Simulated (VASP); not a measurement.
A run of VASP 6.6.1 is set up as follows.

The input INCAR:

```
  AGGAC = 1.0
  AGGAX = 1.0
  ALDAC = 0.0
  ALDAX = 1.0
  ALGO = Normal
  EDIFF = 1E-7
  EDIFFG = -0.01
  ENCUT = 500
  GGA = B5
  GGA_COMPAT = False
  IBRION = 2
  ISIF = 3
  ISMEAR = -1
  LASPH = True
  LCHARG = False
  LREAL = False
  LWAVE = False
  NELM = 120
  NELMIN = 4
  NSW = 60
  PREC = Accurate
  SIGMA = 0.05
```

Contents of KPOINTS:

```
k-points
0
Gamma
  7 7 7
```

The input POSCAR:

```
TaTe
1.0
    3.6169455900      0.0000000000      0.0000000000
    0.0000000000      3.6169455900      0.0000000000
    0.0000000000      0.0000000000      3.6169455900
Ta Te
1 1
Direct
    0.0000000000      0.0000000000      0.0000000000
    0.5000000000      0.5000000000      0.5000000000
```

Potentials or basis: VASP PAW PBE potentials, release 64 (Ta_pv, Te).

The run is started by

```sh
$ cat potpaw_PBE.64/Ta_pv/POTCAR potpaw_PBE.64/Te/POTCAR > POTCAR
$ mpirun -np 1 vasp_std > vasp.out
```

Q: Predict the relaxed volume.

A: 21.34 Å³/atom.

Q: Predict the relaxed cell.

A: a = 3.495 Å, b = 3.495 Å, c = 3.495 Å, α = 90.00°, β = 90.00°, γ = 90.00°.

Final structure:
```xyz
2
Lattice="3.4948 0.0000 0.0000 0.0000 3.4948 0.0000 0.0000 0.0000 3.4948" Properties=species:S:1:pos:R:3 pbc="T T T"
Ta    0.0000    0.0000    0.0000
Te    1.7474    1.7474    1.7474
```

Caveat: the PAW data sets were made with another functional, which shifts forces and pressure a little; an odd number of electrons without spin polarisation forces a metal; a magnetic or distorted state may lie lower.

Cost: the BLYP cell relaxation behind this (2 atoms in its input) took 1.7 min of wall time on one MPI rank of Intel Xeon 8481C. The host was shared with other jobs.
